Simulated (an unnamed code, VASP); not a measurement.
**Two plane-wave programs on TiAl3**

INCAR

```
  ALGO = Normal
  EDIFF = 1E-6
  ENCUT = 500
  GGA = PE
  GGA_COMPAT = F
  ISIF = 2
  ISMEAR = 1
  LASPH = T
  LCHARG = T
  LELF = T
  LREAL = F
  LVHAR = T
  LWAVE = F
  NBANDS = 56
  NELM = 120
  PREC = Accurate
  SIGMA = 0.1
```

Contents of KPOINTS:

```
k-points
0
Gamma
  6 6 4
```

File POSCAR:

```
TiAl3
1.0
    3.8447514432      3.8447514432      0.0000000000
   -3.8447514432      3.8447514432      0.0000000000
    0.0000000000      0.0000000000      8.6237151230
Ti Al
4 12
Direct
    0.0000000000      0.0000000000      0.0000000000
    0.0000000000      0.5000000000      0.5000000000
    0.5000000000      0.0000000000      0.5000000000
    0.5000000000      0.5000000000      0.0000000000
    0.0000000000      0.0000000000      0.5000000000
    0.0000000000      0.5000000000      0.0000000000
    0.5000000000      0.0000000000      0.0000000000
    0.5000000000      0.5000000000      0.5000000000
    0.2500000000      0.2500000000      0.2500000000
    0.2500000000      0.7500000000      0.7500000000
    0.7500000000      0.2500000000      0.7500000000
    0.7500000000      0.7500000000      0.2500000000
    0.2500000000      0.2500000000      0.7500000000
    0.2500000000      0.7500000000      0.2500000000
    0.7500000000      0.2500000000      0.2500000000
    0.7500000000      0.7500000000      0.7500000000
```

Input for the unnamed code:

```yaml
crystal:
  lattice:
    - [3.8447514432, 3.8447514432, 0.0]
    - [-3.8447514432, 3.8447514432, 0.0]
    - [0.0, 0.0, 8.623715123]
  atoms:
    - { symbol: Ti, position: [0.0, 0.0, 0.0] }
    - { symbol: Ti, position: [0.0, 0.5, 0.5] }
    - { symbol: Ti, position: [0.5, 0.0, 0.5] }
    - { symbol: Ti, position: [0.5, 0.5, 0.0] }
    - { symbol: Al, position: [0.0, 0.0, 0.5] }
    - { symbol: Al, position: [0.0, 0.5, 0.0] }
    - { symbol: Al, position: [0.5, 0.0, 0.0] }
    - { symbol: Al, position: [0.5, 0.5, 0.5] }
    - { symbol: Al, position: [0.25, 0.25, 0.25] }
    - { symbol: Al, position: [0.25, 0.75, 0.75] }
    - { symbol: Al, position: [0.75, 0.25, 0.75] }
    - { symbol: Al, position: [0.75, 0.75, 0.25] }
    - { symbol: Al, position: [0.25, 0.25, 0.75] }
    - { symbol: Al, position: [0.25, 0.75, 0.25] }
    - { symbol: Al, position: [0.75, 0.25, 0.25] }
    - { symbol: Al, position: [0.75, 0.75, 0.75] }
basis:
  ecutwfc: 420
  xc_grid: 2
hamiltonian:
  xc: pbe
  pseudopotentials: { kind: paw, paw: { folder: soft_1 } }
kpoints:
  mp_grid: { grid: [6, 6, 4] }
scf:
  occupations: { method: methfessel_paxton, width: 0.1 }
  max_iter: 120
output:
  forces: true
  stress: true
```

Alike in both runs: task single point; functional PBE; k mesh 6 × 6 × 4; occupations methfessel-paxton of order 1, width 0.1 eV; no spin polarisation.

|  | VASP | unnamed code |
| --- | --- | --- |
| version | VASP 6.6.1 | unnamed code |
| potentials or method | VASP PAW PBE potentials, release 64 (Ti_sv, Al) | plane-wave PAW DFT |
| plane-wave cutoff (eV) | 500 | 420 |
| valence electrons in the cell | 84 | 84 |

|  | VASP | unnamed code | unnamed code less VASP |
| --- | --- | --- | --- |
| pressure (GPa) | 0.0 | 0.0 | -0.03 |
| traceless stress, the component that is largest in VASP (GPa) | 0.09 | 0.09 | -0.004 |

The functional is the same, so the differences come from potentials, cutoffs and numerics.

Run times:

|  | unnamed code | VASP |
| --- | --- | --- |
| wall time | 11 s | not given |
| run on | 4 threads | 1 core |
| processor | Intel Xeon Platinum 8259CL (Skylake/Cascade Lake) | virtual AMD Turin |
| launch command | `dft run input.yaml --threads 4 --pin off --max-ram 9420MiB --backend cpu --events-out ev --progress --plain --runs-dir out` | `mpirun -np 1 vasp_std > vasp.out` |

Each time is that of a single run on a shared host, so it is rough. A run may also have computed things that aren't shown. The unnamed code was a development build.
